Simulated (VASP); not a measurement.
Set up this calculation in VASP 6.6.1, as the native input.

- Task: single point
- Functional: PBE
- Potentials or basis: VASP PAW PBE potentials, release 64 (B, As)
- Cutoff: 500 eV
- k mesh: 6 × 6 × 6
- Occupations: gaussian, width 0.1 eV
- Spin: no spin polarisation
- Dipole correction: no
- Further INCAR settings: ALGO = Normal; EDIFF = 1e-06; NBANDS = 24

The structure of B3As4 lies in POSCAR:

```
B3As4
1.0
    4.6716064628      0.0000000000      0.0000000000
    0.0000000000      4.6716064628      0.0000000000
    0.0000000000      0.0000000000      4.6716064628
B As
3 4
Direct
    0.5000000000      0.0000000000      0.5000000000
    0.0000000000      0.5000000000      0.5000000000
    0.5000000000      0.5000000000      0.0000000000
    0.7557916754      0.7557916754      0.2442083246
    0.2442083246      0.2442083246      0.2442083246
    0.7557916754      0.2442083246      0.7557916754
    0.2442083246      0.7557916754      0.7557916754
```

These files were run (other wordings do the same):

INCAR

```
  PREC = Accurate
  ENCUT = 500
  EDIFF = 1E-6
  ISMEAR = 0
  SIGMA = 0.1
  LREAL = False
  LASPH = True
  NELM = 120
  ALGO = Normal
  ISIF = 2
  LWAVE = False
  LCHARG = False
  GGA = PE
  NBANDS = 24
  GGA_COMPAT = False
```

KPOINTS

```
regular mesh
0
Gamma
  6 6 6
```

Potentials or basis: VASP PAW PBE potentials, release 64 (B, As).

Command:

```console
$ cat potpaw_PBE.64/B/POTCAR potpaw_PBE.64/As/POTCAR > POTCAR
$ mpirun -np 1 vasp_std > vasp.out
```

Results of the run:

The pressure is 7.0 GPa. The largest force is 0.054 eV/Å and the band gap on the k mesh is zero (an odd number of electrons rules out a gap without spin polarisation).

Caveat: the cell stands under pressure; an odd number of electrons without spin polarisation forces a metal; a magnetic or distorted state may lie lower.

Run time: 32 s on 1 thread of Intel Xeon 8481C, on a shared host, peak memory 0.21 GiB.
